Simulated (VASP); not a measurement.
# WSe2 in VASP: single point with r2SCAN

Aim: the single point of WSe2 with r2SCAN.

Program: VASP 6.6.1. These are calculated values, not measurements. Logs are shortened: lines on timing, memory, paths and dates and some standing lists are left out, and cuts for length are marked.

### Step 1. The cell of the first run

The cell holds a slab with vacuum, 3 atoms: a = 3.318 Å, b = 3.318 Å, c = 16.658 Å, α = 90.00°, β = 90.00°, γ = 120.00°.

### Step 2. Single point, r2SCAN (all Se atoms moved +0.100 Å, as atom 2 along Cartesian [1 1 0])

Input file POSCAR:

```
WSe2
1.0
    3.3179375931      0.0000000000      0.0000000000
   -1.6589687966      2.8734182438      0.0000000000
    0.0000000000      0.0000000000     16.6581424200
W Se
1 2
Direct
    0.0000000000      0.0000000000      0.0000000000
    0.3669492481      0.6912752242      0.0997865200
    0.3669492481      0.6912752242      0.9002134800
```

Input file INCAR.step1:

```
PREC = Accurate
ENCUT = 520
ISMEAR = 0
SIGMA = 0.05
LREAL = False
LASPH = True
NELM = 100
NBANDS = 20
GGA = PE
ALGO = Normal
EDIFF = 1E-4
LWAVE = True
LCHARG = False
```

Input file INCAR.step2:

```
PREC = Accurate
ENCUT = 520
EDIFF = 1E-6
ISMEAR = 0
SIGMA = 0.05
LREAL = False
LASPH = True
NELM = 100
ALGO = Normal
ISIF = 2
LWAVE = False
LCHARG = False
METAGGA = R2SCAN
LMIXTAU = True
NBANDS = 20
ISTART = 1
```

Input file KPOINTS:

```
Automatic mesh
0
Gamma
  12 12 2
```

Potentials or basis: VASP PAW PBE potentials, release 64 (W_sv, Se).

Command:

```bash
$ cat potpaw_PBE.64/W_sv/POTCAR potpaw_PBE.64/Se/POTCAR > POTCAR
$ cp INCAR.step1 INCAR
$ mpirun -np 1 vasp_std > vasp.out
$ cp INCAR.step2 INCAR
$ mpirun -np 1 vasp_std > vasp.out
```

OUTCAR:

```text
PREC = Accurate
   ENCUT = 520
   EDIFF = 1E-6
   ISMEAR = 0
   LREAL = False
   LASPH = True
   NELM = 100
   ISIF = 2
   METAGGA = R2SCAN
   ISTART = 1

 ion  position               nearest neighbor table
   1  0.000  0.000  0.000-   2 2.46   3 2.46   2 2.56   3 2.56   2 2.59   3 2.59
   2  0.367  0.691  0.100-   1 2.46   1 2.56   1 2.59
   3  0.367  0.691  0.900-   1 2.46   1 2.56   1 2.59

  LATTYP: Found a hexagonal cell.
 ALAT       =     3.3179375931
 C/A-ratio  =     5.0206316281

  Lattice vectors:

 A1 = (   3.3179375931,   0.0000000000,   0.0000000000)
 A2 = (  -1.6589687966,   2.8734182438,   0.0000000000)
 A3 = (   0.0000000000,   0.0000000000,  16.6581424200)

Analysis of symmetry for initial positions (statically):
=====================================================================
 Subroutine PRICEL returns:
 Original cell was already a primitive cell.

 Routine SETGRP: Setting up the symmetry group for a
 hexagonal supercell.

 Subroutine GETGRP returns: Found  2 space group operations
 (whereof  2 operations were pure point group operations)
 out of a pool of 24 trial point group operations.

The static configuration has the point symmetry C_1h.

Analysis of symmetry for dynamics (positions and initial velocities):
=====================================================================
 Subroutine PRICEL returns:
 Original cell was already a primitive cell.

 Routine SETGRP: Setting up the symmetry group for a
 hexagonal supercell.

 Subroutine GETGRP returns: Found  2 space group operations
 (whereof  2 operations were pure point group operations)
 out of a pool of 24 trial point group operations.

The dynamic configuration has the point symmetry C_1h.

 Subroutine INISYM returns: Found  2 space group operations
 (whereof  2 operations are pure point group operations),
 and found     1 'primitive' translations

----------------------------------------------------------------------------------------

                                     Primitive cell

  volume of cell :     158.8158

  direct lattice vectors                    reciprocal lattice vectors
     3.317937593  0.000000000  0.000000000     0.301392046  0.174008779  0.000000000
    -1.658968797  2.873418244  0.000000000     0.000000000  0.348017558  0.000000000
     0.000000000  0.000000000 16.658142420     0.000000000  0.000000000  0.060030703

  length of vectors
     3.317937593  3.317937593 16.658142420     0.348017558  0.348017558  0.060030703

  position of ions in fractional coordinates (direct lattice)
     0.000000000  0.000000000  0.000000000
     0.366949248  0.691275224  0.099786520
     0.366949248  0.691275224  0.900213480

  ion indices of the primitive-cell ions
   primitive index   ion index
                 1           1
                 2           2
                 3           3

----------------------------------------------------------------------------------------

 KPOINTS: Automatic mesh

Automatic generation of k-mesh.
 Grid dimensions read from file:
 generate k-points for:   12   12    2

 Generating k-lattice:

  Cartesian coordinates                     Fractional coordinates (reciprocal lattice)
     0.025116004  0.014500732  0.000000000     0.083333333  0.000000000  0.000000000
     0.000000000  0.029001463  0.000000000     0.000000000  0.083333333  0.000000000
     0.000000000  0.000000000  0.030015351     0.000000000  0.000000000  0.500000000

  Length of vectors
     0.029001463  0.029001463  0.030015351

  Shift w.r.t. Gamma in fractional coordinates (k-lattice)
     0.000000000  0.000000000  0.000000000

 Subroutine IBZKPT returns following result:
 ===========================================

 Found    148 irreducible k-points:

 Following reciprocal coordinates:
            Coordinates               Weight
  0.000000  0.000000  0.000000      1.000000
  0.083333  0.000000  0.000000      2.000000
  0.000000  0.083333  0.000000      2.000000
 -0.083333  0.083333  0.000000      2.000000
  0.166667  0.000000  0.000000      2.000000
  0.000000  0.166667  0.000000      2.000000
[... 16 lines left out ...]
  0.166667  0.083333  0.000000      2.000000
 -0.083333  0.250000  0.000000      2.000000
 [... further k-points ...]
   k-points           NKPTS =    148   k-points in BZ     NKDIM =    148   number of bands    NBANDS=     20
   number of dos      NEDOS =    301   number of ions     NIONS =      3
   total plane-waves  NPLWV =  98784
   dimension x,y,z NGX =    28 NGY =   28 NGZ =  126
   dimension x,y,z NGXF=    56 NGYF=   56 NGZF=  252
   ions per type =               1   2
   NGX,Y,Z   is equivalent  to a cutoff of  14.03, 14.03, 12.57 a.u.
   NGXF,Y,Z  is equivalent  to a cutoff of  28.06, 28.06, 25.15 a.u.
 SYSTEM =  unknown system
   PREC   = accura    normal or accurate (medium, high low for compatibility)
   ISTART =      1    job   : 0-new  1-cont  2-samecut
   ICHARG =      0    charge: 1-file 2-atom 10-const
   ISPIN  =      1    spin polarized calculation?
   LNONCOLLINEAR =      F non collinear calculations
   LSORBIT =      F    spin-orbit coupling
   LASPH  =      T    aspherical Exc in radial PAW
   ENCUT  =  520.0 eV  38.22 Ry    6.18 a.u.   6.17  6.17 30.97*2*pi/ulx,y,z
   NELM   =    100;   NELMIN=  2; NELMDL=  0     # of ELM steps
   EDIFF  = 0.1E-05   stopping-criterion for ELM
   LREAL  =      F    real-space projection
   EDIFFG = 0.1E-04   stopping-criterion for IOM
   NSW    =      0    number of steps for IOM
   IBRION =     -1    ionic relax: 0-MD 1-quasi-New 2-CG
   NFREE  =      0    steps in history (QN), initial steepest desc. (CG)
   ISIF   =      2    stress and relaxation
   ISYM   =      2    0-nonsym 1-usesym 2-fastsym
   POTIM  = 0.5000    time-step for ionic-motion
   TEBEG  =    0.0;   TEEND  =   0.0 temperature during run
   PSTRESS=    0.0 pullay stress
   NELECT =      26.0000    total number of electrons
   NUPDOWN=      -1.0000    fix difference up-down
   EMIN   =  10.00;   EMAX   =-10.00  energy-range for DOS
   EFERMI =   0.00;   METHOD = LEGACY
   ISMEAR =     0;   SIGMA  =   0.05  broadening in eV -4-tet -1-fermi 0-gaus
   EFERMI_NEDOS =   21; number of points for ismear=-14 and -15
   IALGO  =     38    algorithm
   IMIX   =      4    mixing-type and parameters
     AMIX     =   0.40;   BMIX     =  1.00
     AMIX_MAG =   1.60;   BMIX_MAG =  1.00
  volume/ion in A,a.u.               =      52.94       357.25
  Fermi-wavevector in a.u.,A,eV,Ry     =   0.895574  1.692389 10.912587  0.802053
  Thomas-Fermi vector in A             =   2.017923
   LORBIT       =      0    0 simple, 1 ext, 2 COOP (PROOUT), +10 PAW based schemes
   METAGGA = R2SCAN    functional components
   LHFCALC =     F    Hartree Fock is set to
   AEXX    =    0.0000 exact exchange contribution
   IVDW    =     0    specifies the selected vdW correction
   LEPSILON=     F    determine dielectric tensor
   LRPA    =     F    only Hartree local field effects (RPA)
 non-spin polarized calculation
 Gauss-broadening in eV      SIGMA  =   0.05
  energy-cutoff  :      520.00
  volume of cell :      158.82
 maximum number of plane-waves:      4302
 NGX is ok and might be reduce to    28

 number of electron      25.9999999 magnetization

 Free energy of the ion-electron system (eV)
  ---------------------------------------------------
  ext. energy  EPLUGINS =         0.00000000
  ---------------------------------------------------
  free energy    TOTEN  =       -81.65515915 eV

  energy without entropy =      -81.65515915  energy(sigma->0) =      -81.65515915

 E-fermi :  -0.8568     XC(G=0):  -4.8432

 val. band max:       -1.0634373597   @ k =   0.3333   0.3333   0.0000
 cond. band min:       0.5585601154   @ k =   0.3333   0.3333   0.5000
 fundamental gap:      1.6219974751
 Fermi energy:        -0.8568013648

 k-point     1 :       0.0000    0.0000    0.0000
  band No.  band energies     occupation
      1     -77.0892      2.00000
      2     -40.6726      2.00000
      3     -40.5752      2.00000
      4     -40.5558      2.00000
      5     -16.4640      2.00000
      6     -15.1043      2.00000
[... 12 lines left out ...]
     19       4.5330      0.00000
     20       4.5862      0.00000

 k-point     2 :       0.0833    0.0000    0.0000
  band No.  band energies     occupation
      1     -77.0885      2.00000
      2     -40.6695      2.00000
      3     -40.5908      2.00000
      4     -40.5597      2.00000
      5     -16.3552      2.00000
      6     -15.0566      2.00000
[... 12 lines left out ...]
     19       4.6729      0.00000
     20       4.9219      0.00000

 k-point     3 :       0.0000    0.0833    0.0000
  band No.  band energies     occupation
      1     -77.0886      2.00000
      2     -40.6697      2.00000
      3     -40.5817      2.00000
      4     -40.5683      2.00000
      5     -16.3600      2.00000
      6     -15.0504      2.00000
[... 12 lines left out ...]
     19       4.6661      0.00000
     20       4.9460      0.00000

 k-point     4 :      -0.0833    0.0833    0.0000
  band No.  band energies     occupation
      1     -77.0886      2.00000
      2     -40.6697      2.00000
      3     -40.5857      2.00000
      4     -40.5644      2.00000
      5     -16.3585      2.00000
      6     -15.0523      2.00000
[... 12 lines left out ...]
     19       4.6683      0.00000
     20       4.9457      0.00000

 k-point     5 :       0.1667    0.0000    0.0000
  band No.  band energies     occupation
      1     -77.0866      2.00000
      2     -40.6609      2.00000
      3     -40.6337      2.00000
      4     -40.5698      2.00000
      5     -16.0431      2.00000
      6     -14.9210      2.00000
[... 12 lines left out ...]
     19       5.0636      0.00000
     20       5.5938      0.00000
[... 353 lines left out ...]
      6     -14.9443      2.00000
[... 12 lines left out ...]
     19       4.9183      0.00000
     20       5.4770      0.00000

 k-point    22 :      -0.1667    0.0833    0.0000
  band No.  band energies     occupation
      1     -77.0872      2.00000
      2     -40.6637      2.00000
      3     -40.6182      2.00000
      4     -40.5682      2.00000
      5     -16.1468      2.00000
      6     -14.9621      2.00000
[... 12 lines left out ...]
     19       4.9391      0.00000
     20       5.4515      0.00000

 k-point    23 :       0.1667    0.0833    0.0000
  band No.  band energies     occupation
      1     -77.0849      2.00000
      2     -40.6644      2.00000
      3     -40.6538      2.00000
      4     -40.5839      2.00000
      5     -15.7607      2.00000
      6     -14.7865      2.00000
[... 12 lines left out ...]
     19       5.4336      0.00000
     20       6.0428      0.00000

 k-point    24 :      -0.0833    0.2500    0.0000
  band No.  band energies     occupation
      1     -77.0850      2.00000
      2     -40.6550      2.00000
      3     -40.6451      2.00000
      4     -40.6004      2.00000
      5     -15.7897      2.00000
      6     -14.7485      2.00000
[... 12 lines left out ...]
     19       5.4009      0.00000
     20       6.0304      0.00000

 [... further k-points ...]
[... 5 lines left out ...]
  --------------------------------------------------------------------------------------
  -------------------------------------------------------------------------------------
  Total        0.5753817     -0.3749798      0.3621837      0.4601145      0.0000000      0.0000000
  in kB        5.8046094     -3.7828998      3.6538091      4.6417616      0.0000000      0.0000000
  external PRESSURE =       1.8918396 kB  Pullay stress =       0.0000000 kB

 VOLUME and BASIS-vectors are now :
 -----------------------------------------------------------------------------
  energy-cutoff  :      520.00
  volume of cell :      158.82
      direct lattice vectors                 reciprocal lattice vectors
     3.317937593  0.000000000  0.000000000     0.301392046  0.174008779  0.000000000
    -1.658968797  2.873418244  0.000000000     0.000000000  0.348017558  0.000000000
     0.000000000  0.000000000 16.658142420     0.000000000  0.000000000  0.060030703

 POSITION                                       TOTAL-FORCE (eV/Angst)
 -----------------------------------------------------------------------------------
      0.00000      0.00000      0.00000         1.379126      1.331596      0.000000
      0.07071      1.98632      1.66226        -0.689563     -0.665798      0.111844
      0.07071      1.98632     14.99588        -0.689563     -0.665798     -0.111844
 -----------------------------------------------------------------------------------
    total drift:                               -0.000005      0.000002     -0.000000

  FREE ENERGIE OF THE ION-ELECTRON SYSTEM (eV)
  ---------------------------------------------------
  free  energy   TOTEN  =       -81.6551591499 eV

  energy  without entropy=      -81.6551591498  energy(sigma->0) =      -81.65515915
```

It took 67 min on 1 thread of Intel Xeon 8259CL, shared host; peak memory 0.67 GiB.

Results:

```
Free energy            : -81.6552 eV
Largest force          : 1.917 eV/Å
Band gap on the k mesh : 1.62 eV
```

Forces on the atoms (eV/Å):
```
W    1.379  1.332  0.000
Se  -0.690 -0.666  0.112
Se  -0.690 -0.666 -0.112
```

Levels at points of the mesh, in eV from the valence-band top:
```
           k point  band 9  band 10  band 11  band 12  band 13  band 14  band 15  band 16  band 17  band 18
(0.00, 0.00, 0.00)   -2.47    -2.29    -1.76    -0.96    -0.28     2.55     2.94     3.43     3.55     4.87
(0.50, 0.00, 0.00)   -4.27    -3.06    -2.43    -1.27    -1.01     2.41     2.87     4.27     4.59     4.85
(0.00, 0.50, 0.00)   -4.47    -3.33    -2.10    -1.34    -0.72     2.50     2.88     3.68     4.73     4.77
(0.50, 0.50, 0.00)   -4.42    -3.25    -2.17    -1.44    -0.66     2.47     2.88     3.68     4.77     4.83
(0.00, 0.00, 0.50)   -2.47    -2.29    -1.76    -0.96    -0.28     2.55     2.94     3.43     3.55     4.98
(0.50, 0.00, 0.50)   -4.27    -3.06    -2.43    -1.27    -1.01     2.41     2.87     4.27     4.59     4.85
(0.00, 0.50, 0.50)   -4.47    -3.33    -2.10    -1.34    -0.72     2.50     2.88     3.68     4.73     4.77
(0.50, 0.50, 0.50)   -4.42    -3.25    -2.17    -1.44    -0.66     2.47     2.88     3.68     4.77     4.83
```

Caveat: the cell differs from its parent crystal (all Se atoms moved +0.100 Å, as atom 2 along Cartesian [1 1 0]); there is no dipole correction, which matters where the two faces differ; the PAW data sets were made with another functional, which shifts forces and pressure a little; spin-orbit coupling is left out, which moves the levels of the heavy elements.
